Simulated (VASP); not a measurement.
# HfB5C2 (P6mm) in VASP: relaxation of cell and atoms with PBE

Aim: the relaxation of cell and atoms of HfB5C2 with PBE.

All numbers are computed with VASP 6.6.1; they aren't measurements. Logs are shortened: lines on timing, memory, paths and dates and some standing lists are left out, and cuts for length are marked.

**1. The cell of the first run**

The structure is hexagonal, space group P6mm (No. 183). The conventional cell has a = 3.993 Å, b = 3.993 Å, c = 7.070 Å, α = 90.00°, β = 90.00°, γ = 120.00°. Within 3.0 Å of Hf (site symmetry 6mm) lie 2 C at 2.19 to 2.97 Å and 6 B at 2.50 Å. Within 2.4 Å of B (site symmetry 3m) lie 6 B at 1.75 to 2.31 Å and 3 C at 2.31 Å. B (site symmetry 2mm) has 6 B at 1.75 to 2.00 Å within 2.3 Å. Within 2.5 Å of C (site symmetry 6mm) lie 1 C at 1.91 Å and 1 Hf at 2.19 Å. Within 2.5 Å of C (site symmetry 6mm) lie 1 C at 1.91 Å and 12 B at 2.31 to 2.48 Å.

The cell was generated, and may not be a known phase.

**2. Relaxation of cell and atoms, PBE**

INCAR

```
SYSTEM = HfB5C2
PREC     = Accurate       ! precision mode
ENCUT    = 600            ! plane-wave cutoff, eV
EDIFF    = 1E-7           ! SCF threshold, eV
ISMEAR   = 0              ! smearing method
SIGMA    = 0.2            ! smearing width, eV
LREAL    = .False.        ! projectors in reciprocal space
LASPH    = .True.         ! aspherical terms in the spheres
NELM     = 120            ! most SCF steps
ALGO     = Normal         ! electronic algorithm
ISIF     = 3              ! what is computed and relaxed
LWAVE    = .False.        ! write WAVECAR
LCHARG   = .False.        ! write CHGCAR
GGA      = PE             ! functional
IBRION   = 2              ! ionic algorithm
NSW      = 36             ! ionic steps
EDIFFG   = -0.08          ! ionic threshold
GGA_COMPAT= .False.      
NELMIN   = 4
```

KPOINTS

```
Automatic mesh
0
Gamma
  5 5 3
  0 0 0
```

POSCAR

```
HfB5C2
1.0
    3.9931829800      0.0000000000      0.0000000000
   -1.9965914900      3.4581979100      0.0000000000
    0.0000000000      0.0000000000      7.0702646400
Hf B C
1 5 2
Direct
    0.0000000000      0.0000000000      0.7137170100
    0.3333333300      0.6666666700      0.1122995700
    0.6666666700      0.3333333300      0.1122995700
    0.5000000000      0.0000000000      0.9261959300
    0.0000000000      0.5000000000      0.9261959300
    0.5000000000      0.5000000000      0.9261959300
    0.0000000000      0.0000000000      0.4043474900
    0.0000000000      0.0000000000      0.1340052900
```

Potentials or basis: VASP PAW PBE potentials, release 64 (Hf_pv, B, C).

Started as:

```bash
$ cat potpaw_PBE.64/Hf_pv/POTCAR potpaw_PBE.64/B/POTCAR potpaw_PBE.64/C/POTCAR > POTCAR
$ mpirun -np 1 vasp_std > vasp.out
```

OUTCAR:

```text
SYSTEM = HfB5C2
   PREC = Accurate
   ENCUT = 600
   EDIFF = 1E-7
   ISMEAR = 0
   LREAL = .False.
   LASPH = .True.
   NELM = 120
   ISIF = 3
   GGA = PE
   IBRION = 2
   NSW = 36
   EDIFFG = -0.08
   NELMIN = 4

 ion  position               nearest neighbor table
   1  0.000  0.000  0.714-   7 2.19   4 2.50   4 2.50   5 2.50   5 2.50   6 2.50   6 2.50   8 2.97

   2  0.333  0.667  0.112-   5 1.75   4 1.75   6 1.75
   3  0.667  0.333  0.112-   5 1.75   4 1.75   6 1.75
   4  0.500  0.000  0.926-   2 1.75   3 1.75   5 2.00   6 2.00   6 2.00   5 2.00   1 2.50   1 2.50

   5  0.000  0.500  0.926-   2 1.75   3 1.75   6 2.00   6 2.00   4 2.00   4 2.00   1 2.50   1 2.50

   6  0.500  0.500  0.926-   2 1.75   3 1.75   5 2.00   5 2.00   4 2.00   4 2.00   1 2.50   1 2.50

   7  0.000  0.000  0.404-   8 1.91   1 2.19
   8  0.000  0.000  0.134-   7 1.91   1 2.97

  LATTYP: Found a hexagonal cell.
 ALAT       =     3.9931829800
 C/A-ratio  =     1.7705836861

  Lattice vectors:

 A1 = (   3.9931829800,   0.0000000000,   0.0000000000)
 A2 = (  -1.9965914900,   3.4581979100,   0.0000000000)
 A3 = (   0.0000000000,   0.0000000000,   7.0702646400)

Analysis of symmetry for initial positions (statically):
=====================================================================
 Subroutine PRICEL returns:
 Original cell was already a primitive cell.

 Routine SETGRP: Setting up the symmetry group for a
 hexagonal supercell.

 Subroutine GETGRP returns: Found 12 space group operations
 (whereof 12 operations were pure point group operations)
 out of a pool of 24 trial point group operations.

The static configuration has the point symmetry C_6v.

Analysis of symmetry for dynamics (positions and initial velocities):
=====================================================================
 Subroutine PRICEL returns:
 Original cell was already a primitive cell.

 Routine SETGRP: Setting up the symmetry group for a
 hexagonal supercell.

 Subroutine GETGRP returns: Found 12 space group operations
 (whereof 12 operations were pure point group operations)
 out of a pool of 24 trial point group operations.

The dynamic configuration has the point symmetry C_6v.

 Subroutine INISYM returns: Found 12 space group operations
 (whereof 12 operations are pure point group operations),
 and found     1 'primitive' translations

----------------------------------------------------------------------------------------
[... 92 lines left out ...]
   EDIFFG = -.8E-01   stopping-criterion for IOM
   NSW    =     36    number of steps for IOM
   IBRION =      2    ionic relax: 0-MD 1-quasi-New 2-CG
   NFREE  =      1    steps in history (QN), initial steepest desc. (CG)
   ISIF   =      3    stress and relaxation
   ISYM   =      2    0-nonsym 1-usesym 2-fastsym
   POTIM  = 0.5000    time-step for ionic-motion
   TEBEG  =    0.0;   TEEND  =   0.0 temperature during run
   PSTRESS=    0.0 pullay stress
   NELECT =      33.0000    total number of electrons
   NUPDOWN=      -1.0000    fix difference up-down
   EMIN   =  10.00;   EMAX   =-10.00  energy-range for DOS
   EFERMI =   0.00;   METHOD = LEGACY
   ISMEAR =     0;   SIGMA  =   0.20  broadening in eV -4-tet -1-fermi 0-gaus
   EFERMI_NEDOS =   21; number of points for ismear=-14 and -15
   IALGO  =     38    algorithm
   IMIX   =      4    mixing-type and parameters
     AMIX     =   0.40;   BMIX     =  1.00
     AMIX_MAG =   1.60;   BMIX_MAG =  1.00
  volume/ion in A,a.u.               =      12.20        82.36
  Fermi-wavevector in a.u.,A,eV,Ry     =   1.140367  2.154981 17.693512  1.300436
  Thomas-Fermi vector in A             =   2.277069
   LORBIT       =      0    0 simple, 1 ext, 2 COOP (PROOUT), +10 PAW based schemes
   GGA     = PE    functional components
   LHFCALC =     F    Hartree Fock is set to
   AEXX    =    0.0000 exact exchange contribution
   IVDW    =     0    specifies the selected vdW correction
   LEPSILON=     F    determine dielectric tensor
   LRPA    =     F    only Hartree local field effects (RPA)
 conjugate gradient relaxation of ions
 non-spin polarized calculation
 Gauss-broadening in eV      SIGMA  =   0.20
  energy-cutoff  :      600.00
  volume of cell :       97.63
 maximum number of plane-waves:      3267
 NGX is ok and might be reduce to    32

--------------------------------------- Ionic step        1  -------------------------------------------

 number of electron      32.9999999 magnetization

 Free energy of the ion-electron system (eV)
  ---------------------------------------------------
  ext. energy  EPLUGINS =         0.00000000
  ---------------------------------------------------
  free energy    TOTEN  =       -47.66131299 eV

  energy without entropy =      -47.55024783  energy(sigma->0) =      -47.60578041

------------------------ aborting loop because EDIFF is reached ----------------------------------------

  FORCE on cell =-STRESS in cart. coord.  units (eV):
  Direction    XX          YY          ZZ          XY          YZ          ZX
  --------------------------------------------------------------------------------------
  -------------------------------------------------------------------------------------
  Total       -7.5665937     -7.5665938     -6.2274341      0.0000000      0.0000000     -0.0000000
  in kB     -124.1670246   -124.1670252   -102.1915523      0.0000000      0.0000000     -0.0000000
  external PRESSURE =    -116.8418674 kB  Pullay stress =       0.0000000 kB
[... 107 lines left out ...]
  FREE ENERGIE OF THE ION-ELECTRON SYSTEM (eV)
  ---------------------------------------------------
  free  energy   TOTEN  =       -52.1525620881 eV

  energy  without entropy=      -52.0951356351  energy(sigma->0) =      -52.12384886

[... ionic steps 4 to 25 ...]

--------------------------------------- Ionic step       26  -------------------------------------------

 number of electron      33.0000001 magnetization

------------------------ aborting loop because EDIFF is reached ----------------------------------------
[... 79 lines left out ...]
--------------------------------------- Ionic step       28  -------------------------------------------

 number of electron      33.0000001 magnetization

 Free energy of the ion-electron system (eV)
  ---------------------------------------------------
  ext. energy  EPLUGINS =         0.00000000
  ---------------------------------------------------
  free energy    TOTEN  =       -55.09560394 eV

  energy without entropy =      -55.04386280  energy(sigma->0) =      -55.06973337

 E-fermi :   4.8645     XC(G=0): -11.0593

 val. band max:        4.7678257433   @ k =   0.2000   0.2000   0.3333
 cond. band min:       4.9144903148   @ k =   0.2000   0.0000   0.0000
 fundamental gap:      0.1466645714
 Fermi energy:         4.8645096213

 k-point     1 :       0.0000    0.0000    0.0000
  band No.  band energies     occupation
      1     -25.3624      2.00000
      2     -25.3425      2.00000
      3     -25.3425      2.00000
      4     -11.7132      2.00000
      5      -9.2816      2.00000
      6      -5.8217      2.00000
[... 264 lines left out ...]
  FREE ENERGIE OF THE ION-ELECTRON SYSTEM (eV)
  ---------------------------------------------------
  free  energy   TOTEN  =       -55.0956039385 eV

  energy  without entropy=      -55.0438627990  energy(sigma->0) =      -55.06973337

 reached required accuracy - stopping structural energy minimisation
```

CONTCAR:

```text
HfB5C2
   1.00000000000000
     3.4083327930035612    0.0000000000000000   -0.0000000000000000
    -1.7041663965017806    2.9517027877159325    0.0000000000000000
     0.0000000000000000    0.0000000000000000    7.8887151805851783
  Hf              B               C
     1     5     2
Direct
     0.0000000000000000    0.0000000000000000    0.6758379942297102
     0.3333333300000021    0.6666666699999979    0.1034800366688223
     0.6666666699999979    0.3333333300000021    0.1034800366688223
     0.5000000000000000    0.0000000000000000    0.9085712141414943
     0.0000000000000000    0.5000000000000000    0.9085712141414943
     0.5000000000000000    0.5000000000000000    0.9085712141414943
     0.0000000000000000    0.0000000000000000    0.4056773154019320
     0.0000000000000000    0.0000000000000000    0.2410676946062218

  0.00000000E+00  0.00000000E+00  0.00000000E+00
  0.00000000E+00  0.00000000E+00  0.00000000E+00
  0.00000000E+00  0.00000000E+00  0.00000000E+00
  0.00000000E+00  0.00000000E+00  0.00000000E+00
  0.00000000E+00  0.00000000E+00  0.00000000E+00
  0.00000000E+00  0.00000000E+00  0.00000000E+00
  0.00000000E+00  0.00000000E+00  0.00000000E+00
  0.00000000E+00  0.00000000E+00  0.00000000E+00
```

It took 9.3 min on 1 thread of Intel Xeon (Emerald Rapids), shared host; peak memory 0.26 GiB.

Results:

```
Free energy                           : -55.0956 eV
Relaxed volume                        : 9.92 Å³/atom
Relaxed cell                          : a = 3.408 Å, b = 3.408 Å, c = 7.889 Å, α = 90.00°, β = 90.00°, γ = 120.00°
Space group after relaxing (to 0.1 Å) : P6mm (No. 183)
Energy gained by relaxing             : 929.3 meV/atom
Ionic steps                           : 28
Pressure after relaxing               : 0.0 GPa
Largest force after relaxing          : 0.069 eV/Å
Band gap on the k mesh                : zero (an odd number of electrons rules out a gap without spin polarisation)
```

Forces in eV/Å, atoms in the order of the input:
```
Hf   0.000  0.000  0.069
B    0.000  0.000 -0.029
B    0.000  0.000 -0.029
B    0.000  0.000  0.000
B    0.000  0.000  0.000
B    0.000  0.000  0.000
C    0.000  0.000 -0.017
C    0.000  0.000  0.007
```

The path:
| step | energy change (eV) | largest force (eV/Å) | pressure (GPa) | volume (Å³) |
| --- | --- | --- | --- | --- |
| 1 | 0.0000 | 6.9660 | -11.68 | 97.63 |
| 2 | -4.4298 | 4.8594 | 1.21 | 85.59 |
| 3 | -4.4912 | 5.3672 | 8.38 | 83.56 |
| 4 | -4.5438 | 2.3375 | 4.79 | 84.47 |
| 5 | -5.5243 | 9.8544 | -0.19 | 84.87 |
| 6 | -5.5349 | 11.0030 | -0.28 | 84.89 |
| 7 | -5.7956 | 9.4664 | -2.36 | 84.97 |
| 8 | -6.3693 | 5.1414 | -7.22 | 85.12 |
| 9 | -6.4948 | 2.8088 | -10.80 | 85.06 |
| 10 | -6.5907 | 1.7522 | -10.27 | 85.14 |
| 11 | -6.5908 | 1.7675 | -10.16 | 85.14 |
| 12 | -6.6647 | 1.7329 | -9.71 | 84.66 |
| 13 | -6.8623 | 1.6140 | -8.14 | 83.23 |
| 14 | -7.1401 | 1.3036 | -4.21 | 80.42 |
| 15 | -7.1388 | 2.4169 | 7.39 | 74.96 |
| 16 | -7.2407 | 1.5267 | 0.68 | 77.76 |
| 17 | -7.3122 | 0.8080 | 2.77 | 77.37 |
| 18 | -7.3305 | 1.2718 | 4.64 | 77.07 |
| 19 | -7.3859 | 0.7042 | 3.73 | 77.46 |
| 20 | -7.4128 | 0.2374 | 2.78 | 78.00 |
| 21 | -7.4236 | 0.3231 | 1.35 | 78.56 |
| 22 | -7.4282 | 0.4385 | -0.50 | 79.31 |
| 23 | -7.4282 | 0.4289 | -0.35 | 79.25 |
| 24 | -7.4300 | 0.3787 | -0.09 | 79.31 |
| 25 | -7.4300 | 0.3465 | -0.11 | 79.31 |
| 26 | -7.4321 | 0.2266 | -0.09 | 79.32 |
| 27 | -7.4338 | 0.1413 | 0.00 | 79.36 |
| 28 | -7.4343 | 0.0685 | 0.01 | 79.36 |

Final structure:
```
CELL_PARAMETERS angstrom
3.40833 0.00000 0.00000
-1.70417 2.95170 0.00000
0.00000 0.00000 7.88872
ATOMIC_POSITIONS crystal
Hf 0.00000 0.00000 0.67584
B 0.33333 0.66667 0.10348
B 0.66667 0.33333 0.10348
B 0.50000 0.00000 0.90857
B 0.00000 0.50000 0.90857
B 0.50000 0.50000 0.90857
C 0.00000 0.00000 0.40568
C 0.00000 0.00000 0.24107
```

Levels at points of the mesh, in eV from the Fermi level:
| k point | band 13 | band 14 | band 15 | band 16 | band 17 | band 18 | band 19 | band 20 |
| --- | --- | --- | --- | --- | --- | --- | --- | --- |
| (0.00, 0.00, 0.00) | -3.36 | -1.89 | -1.89 | -1.81 | 0.24 | 0.24 | 1.96 | 3.57 |

Caveat: the k points lie up to 0.43 Å⁻¹ apart in the final cell, too coarse for converged energies and pressures of a metal; the volume moved by over 15 % at a fixed basis, so the end points are rough; spin-orbit coupling is left out, which moves the levels of the heavy elements; an odd number of electrons without spin polarisation forces a metal; a magnetic or distorted state may lie lower; the relaxation stopped at a loose force limit of 0.08 eV/Å, so its end isn't a converged minimum.

The gap in the log of VASP goes by the Fermi energy; the results here count the filled bands.